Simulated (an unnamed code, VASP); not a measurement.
# GaN in VASP and in the unnamed code

```xyz
12
Lattice="2.2535 -2.2535 0.0000 2.2535 0.0000 -2.2535 11.2675 7.8873 7.8873" Properties=species:S:1:pos:R:3 pbc="T T T"
Ga    3.5677   -0.9393   -0.9393
Ga    8.0747    8.0747    8.0747
Ga    3.5677    1.3142    1.3142
Ga    8.0747    3.5677    3.5677
Ga    3.5677    3.5677    3.5677
Ga    8.0747    5.8212    5.8212
N     6.9480    2.4410    2.4410
N     6.9480    0.1875    0.1875
N     6.9480    4.6945    4.6945
N    11.4550    6.9480    6.9480
N     6.9480    6.9480    6.9480
N     2.4410    0.1875    0.1875
```

Alike in both runs: task single point; functional PBE; k mesh 10 × 10 × 2; occupations gaussian, width 0.05 eV; no spin polarisation.

|  | VASP | unnamed code |
| --- | --- | --- |
| version | VASP 6.6.1 | unnamed code |
| potentials or method | VASP PAW PBE potentials, release 64 (Ga_d, N), cutoff 520 eV | scalar-relativistic, plane waves, PAW |
| valence electrons in the cell | 108 | 108 |

|  | VASP | unnamed code | unnamed code less VASP |
| --- | --- | --- | --- |
| gap on the k mesh at the Fermi level (eV) | 1.16 | 1.15 | -0.009 |
| least direct gap on the mesh (eV) | 1.16 | 1.15 | -0.009 |
| pressure (GPa) | 4.3 | 4.2 | -0.05 |
| traceless stress, the component that is largest in VASP (GPa) | 3.97 | 3.97 | +0.001 |
| rms of the force components (eV/Å) | 0.203 | 0.204 | +0.0009 |

Atom by atom the forces differ by 0.002 eV/Å (rms over components).

Run times:

- unnamed code: 11 s of wall time on 2 threads of an AMD EPYC 9R45 (Zen 5), started by `dft run input.yaml --threads 2 --pin off --max-ram 5120MiB --backend cpu --events-out ev --progress --plain --runs-dir out`.

Each run was timed once on a shared host, so it is rough. A time includes anything else that the run computed. The unnamed code was a development build. These times show the scale of the cost.
